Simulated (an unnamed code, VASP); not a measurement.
# One calculation of K, two programs

INCAR

```
SYSTEM = K
PREC = Accurate
ENCUT = 520
EDIFF = 1E-6
ISMEAR = 0
SIGMA = 0.15
LREAL = .False.
LASPH = .True.
NELM = 60
ALGO = Fast
ISIF = 2
LWAVE = .False.
LCHARG = .True.
GGA = PE
IVDW = 12
LELF = .True.
LVHAR = .True.
NBANDS = 10
```

KPOINTS

```
Automatic mesh
0
Gamma
  12 12 12
  0 0 0
```

The input POSCAR:

```
K
1.0
    0.0000000000      3.4936290025      3.3918728180
    3.3918728180      0.0000000000      3.3918728180
    3.3918728180      3.4936290025      0.0000000000
K
1
Direct
    0.0000000000      0.0000000000      0.0000000000
```

Input for the unnamed code:

```yaml
crystal:
  lattice:
    - [0.0, 3.4936290025, 3.391872818]
    - [3.391872818, 0.0, 3.391872818]
    - [3.391872818, 3.4936290025, 0.0]
  atoms:
    - { symbol: K, position: [0.0, 0.0, 0.0] }
basis:
  ecutwfc: 420
kpoints:
  mp_grid: { grid: [12, 12, 12] }
hamiltonian:
  xc: pbe
  dispersion: d3bj
scf:
  occupations: { method: gaussian, width: 0.15 }
output:
  forces: true
  stress: true
  eigenvalues: true
```

Change from the starting cell: strain +0.0300 x Voigt [0, 1, 0, 0, 0, 0], atoms carried along.

Alike in both runs: task single point; functional PBE; dispersion D3(BJ); k mesh 12 × 12 × 12; occupations gaussian, width 0.15 eV; no spin polarisation.

|  | VASP | unnamed code |
| --- | --- | --- |
| version | VASP 6.6.1 | unnamed code |
| potentials or method | VASP PAW PBE potentials, release 64 (K_sv) | scalar-relativistic, plane waves, PAW |
| plane-wave cutoff (eV) | 520 | 420 |
| valence electrons in the cell | 9 | 9 |

|  | VASP | unnamed code | unnamed code less VASP |
| --- | --- | --- | --- |
| gap on the k mesh at the Fermi level (eV) | none | none | - |
| pressure (GPa) | -0.5 | -0.5 | +0.01 |

A gap of «none» marks a metal or a gap that the smearing closes.
